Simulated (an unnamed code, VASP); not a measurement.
Two plane-wave programs on MoS2

```
Mo S
1.0
     3.20013    0.00000    0.00000
    -1.60007    2.77140    0.00000
     0.00000    0.00000    6.61552
Mo S
1 2
Direct
  0.00000 0.00000 0.00000
  0.66667 0.33333 0.76139
  0.33333 0.66667 0.23861
```

Alike in both runs: task relaxation of cell and atoms; functional PBE; k mesh 15 × 15 × 6; occupations gaussian, width 0.1 eV; no spin polarisation.

```csv
,VASP,unnamed code
version,VASP 6.6.1,unnamed code
potentials or method,"VASP PAW PBE potentials, release 64 (Mo_sv, S)","scalar-relativistic, plane waves, PAW"
plane-wave cutoff (eV),600,420
valence electrons in the cell,26,26
```

|  | VASP | unnamed code | unnamed code less VASP |
| --- | --- | --- | --- |
| gap on the k mesh at the Fermi level, each at its own relaxed structure (eV) | none | none | - |
| relaxed volume (Å³/atom) | 19.92 | 20.46 | +0.534 |
| relaxed length of the cell vector where the two differ most in proportion (Å) | 6.774 | 6.945 | +0.1708 |

A gap of «none» marks a metal or a gap that the smearing closes.

Time and hardware:

|  | VASP | unnamed code |
| --- | --- | --- |
| wall time | not given | 92 s |
| run on | 1 core | 1 thread |
| processor | Intel Xeon 6975P-C (Granite Rapids) | not recorded |
| launch command | `mpirun -np 1 vasp_std > vasp.out` | `dft run input.yaml --threads 1 --pin off --max-ram 1331MiB --backend cpu --events-out ev --progress --plain --runs-dir out` |

Each time is that of a single run on a shared host, so it is rough. The unnamed code's time covers its whole relaxation, of 6 steps. The unnamed code was a development build. These times show the scale of the cost.
